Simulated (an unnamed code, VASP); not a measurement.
## HfGe in VASP and in the unnamed code

Contents of INCAR:

```
ALGO = Normal ; EDIFF = 1E-6
ENCUT = 500 ; GGA = PE
GGA_COMPAT = False ; ISIF = 2
ISMEAR = -1 ; LASPH = True
LCHARG = False ; LREAL = False
LWAVE = False ; NBANDS = 19
NELM = 120 ; PREC = Accurate
SIGMA = 0.05
```

File KPOINTS:

```
k-points
0
Gamma
  7 7 7
```

The input POSCAR:

```
HfGe
1.0
    3.5957693100      0.0000000000      0.0000000000
    0.0000000000      3.5957693100      0.0000000000
    0.0000000000      0.0000000000      3.5957693100
Hf Ge
1 1
Direct
    0.0000000000      0.0000000000      0.0000000000
    0.5000000000      0.5000000000      0.5000000000
```

input.yaml

```yaml
crystal:
  lattice:
    - [3.59576931, 0.0, 0.0]
    - [0.0, 3.59576931, 0.0]
    - [0.0, 0.0, 3.59576931]
  atoms:
    - { symbol: Hf, position: [0.0, 0.0, 0.0] }
    - { symbol: Ge, position: [0.5, 0.5, 0.5] }
hamiltonian:
  xc: pbe
  pseudopotentials: { kind: paw }
kpoints:
  mp_grid: { grid: [7, 7, 7] }
scf:
  occupations: { method: fermi_dirac, width: 0.05 }
output:
  forces: true
  stress: true
  eigenvalues: true
```

Change from the starting cell: as made, not relaxed: species swapped into the ZrPd type (Pm-3m, No. 221).

Alike in both runs: task single point; functional PBE; k mesh 7 × 7 × 7; occupations fermi-dirac, width 0.05 eV; no spin polarisation.

|  | VASP | unnamed code |
| --- | --- | --- |
| version | VASP 6.6.1 | unnamed code |
| potentials or method | VASP PAW PBE potentials, release 64 (Hf_pv, Ge_d) | unnamed-code PAW |
| plane-wave cutoff (eV) | 500 | 420 |
| valence electrons in the cell | 24 | 40 |

```tsv
	VASP	unnamed code	unnamed code less VASP
gap on the k mesh at the Fermi level (eV)	none	none	-
pressure (GPa)	-16.1	-15.7	+0.35
```

A gap of «none» marks a metal or a gap that the smearing closes. The functional is the same, so the differences come from potentials, cutoffs and numerics. VASP's potentials hold 24 valence electrons a cell and the unnamed code's 40, so a difference there can come from the potentials and not from the codes.

Neither program's run includes spin-orbit coupling.

Cost of the runs:

|  | VASP | unnamed code |
| --- | --- | --- |
| wall time | not given | 1.9 s |
| run on | 1 core | 2 threads |
| processor | Intel Xeon 8259CL | Intel Xeon at 2.5 GHz (Skylake/Cascade Lake) |
| launch command | `mpirun -np 1 vasp_std > vasp.out` | `dft run input.yaml --threads 2 --pin off --max-ram 5632MiB --backend cpu --events-out ev --progress --plain --runs-dir out` |

Each run was timed once on a shared host, so it is rough. A run may also have computed things that aren't shown. The unnamed code was a development build. These times show the scale of the cost.
